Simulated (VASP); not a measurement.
Runs of VASP 6.6.1 on Au. The structure is that of space group Fm-3m (No. 225), or close to it. The cells are those of the table. 

```csv
task,level,potentials or basis,spin,cell,gap on the mesh (eV),pressure (GPa)
electric field gradients,LDA,"VASP PAW LDA potentials, release 64 (Au)",off,"a = 2.899 Å, angles 60.0°, 1 atom",none,(b)
electric field gradients,r2SCAN,"VASP PAW PBE potentials, release 64 (Au)",off,"a = 2.939 Å, angles 60.0°, 1 atom",none,-3.1
electric field gradients,r2SCAN,"VASP PAW PBE potentials, release 64 (Au)",off,"a = 2.899 Å, angles 60.0°, 1 atom",none,3.0
electric field gradients,PBEsol,"VASP PAW PBE potentials, release 64 (Au)",off,"a = 2.939 Å, angles 60.0°, 1 atom",none,(a)
single point,PBE,"VASP PAW PBE potentials, release 64 (Au)","non-collinear, zero start, SOC","a = 2.939 Å, angles 60.0°, 1 atom",-,-1.3
single point,PBE,"VASP PAW PBE potentials, release 64 (Au)",off,"a = 2.939 Å, angles 60.0°, 1 atom",none,-0.2
```

Alike in all rows: k mesh 14 × 14 × 14; cutoff (eV) 520; smearing fermi-dirac 0.03 eV.

Problem. Estimate the missing entries.

Solution. (a) -8.4; (b) -6.4.

Caveats: spin-orbit coupling is left out, which moves the levels of the heavy elements (at least some runs); the cell stands under tension (at least some runs); the PAW data sets were made with another functional, which shifts forces and pressure a little (at least some runs); the cell stands under pressure (at least some runs).

A k mesh can miss the band edges, and rows without SOC leave out spin-orbit coupling on Au.

A gap of «none» marks levels without a gap at the run's occupations.

Timing: 6 timed runs behind this took 11 s to 2.3 min of wall time each (median 48 s), on one MPI rank of Intel Xeon 8259CL. Of these: PBE single point, 12 s; PBE single point with spin-orbit coupling, 2.3 min. Launch command of the longest: `mpirun -np 1 vasp_ncl > vasp.out`. The times give a sense of scale, and aren't a controlled comparison. The hosts were shared with other jobs.
